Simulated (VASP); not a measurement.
A run of VASP 6.6.1 is set up as follows.

Contents of INCAR:

```
ALGO     = Normal         # electronic algorithm
EDIFF    = 1E-6           # SCF threshold, eV
ENCUT    = 400            # plane-wave cutoff, eV
GGA      = PE             # functional
GGA_COMPAT= False        
ISIF     = 2              # what is computed and relaxed
ISMEAR   = 0              # smearing method
LASPH    = True           # aspherical terms in the spheres
LCHARG   = True           # write CHGCAR
LELF     = True           # ELF
LREAL    = False          # projectors in reciprocal space
LVHAR    = True         
LWAVE    = False          # write WAVECAR
NBANDS   = 16             # bands
NELM     = 120            # most SCF steps
PREC     = Accurate       # precision mode
SIGMA    = 0.1            # smearing width, eV
```

The input KPOINTS:

```
k-points
0
Gamma
  6 6 6
```

POSCAR

```
Rb
1.0
    0.0000000000      4.6653840000      4.6653840000
    4.6653840000      0.0000000000      4.6653840000
    4.6653840000      4.6653840000      0.0000000000
Rb
2
Direct
    0.7500000000      0.7500000000      0.7500000000
    0.2500000000      0.2500000000      0.2500000000
```

Potentials or basis: VASP PAW PBE potentials, release 64 (Rb_sv).

Command:

```sh
$ cat potpaw_PBE.64/Rb_sv/POTCAR > POTCAR
$ mpirun -np 1 vasp_std > vasp.out
```

Problem. Predict the band gap on the k mesh.

Solution. Zero (bands 9 and 10 overlap by 0.45 eV).

Problem. Predict the pressure.

Solution. -0.1 GPa.

Run time: the PBE single point behind this (2 atoms in its input) needed 74 s (wall time) on one MPI rank of AMD EPYC 7R43 (Zen 3). The host was shared with other jobs.
